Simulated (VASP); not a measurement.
A run of VASP 6.6.1 is set up as follows.

Contents of INCAR:

```
PREC = Accurate
ENCUT = 520
EDIFF = 1E-6
ISMEAR = 0
SIGMA = 0.04
LREAL = False
LASPH = True
NELM = 120
ALGO = Normal
ISIF = 2
LWAVE = False
LCHARG = False
LDIPOL = True
IDIPOL = 3
DIPOL = 0.5 0.5 0.331
GGA = PE
IVDW = 13
NBANDS = 16
GGA_COMPAT = False
NELMDL = -8
```

File KPOINTS:

```
regular mesh
0
Gamma
  12 12 1
```

POSCAR

```
GaN
1.0
    3.2317356465      0.0000000000      0.0000000000
   -1.6158678232      2.7987651682      0.0000000000
    0.0000000000      0.0000000000     22.7800000000
Ga N
1 1
Direct
    0.3333333333      0.6666666667      0.3310239558
    0.6666666667      0.3333333333      0.3309045700
```

Potentials or basis: VASP PAW PBE potentials, release 64 (Ga_d, N).

Run with:

```sh
$ cat potpaw_PBE.64/Ga_d/POTCAR potpaw_PBE.64/N/POTCAR > POTCAR
$ mpirun -np 1 vasp_std > vasp.out
```

Task: Predict the dispersion energy per atom.

Result: -0.156 eV.

Task: Predict the largest force.

Result: 0.010 eV/Å.

Task: Predict the band gap on the k mesh.

Result: 2.04 eV (least direct gap 2.40 eV).

Forces in eV/Å, atoms in the order of the input:
```
Ga   0.000  0.000 -0.010
N    0.000  0.000  0.010
```

The PBE+D4 single point behind this (2 atoms in its input) took 2 min (wall time) on one MPI rank of Intel Xeon 8481C. The host was shared with other jobs.
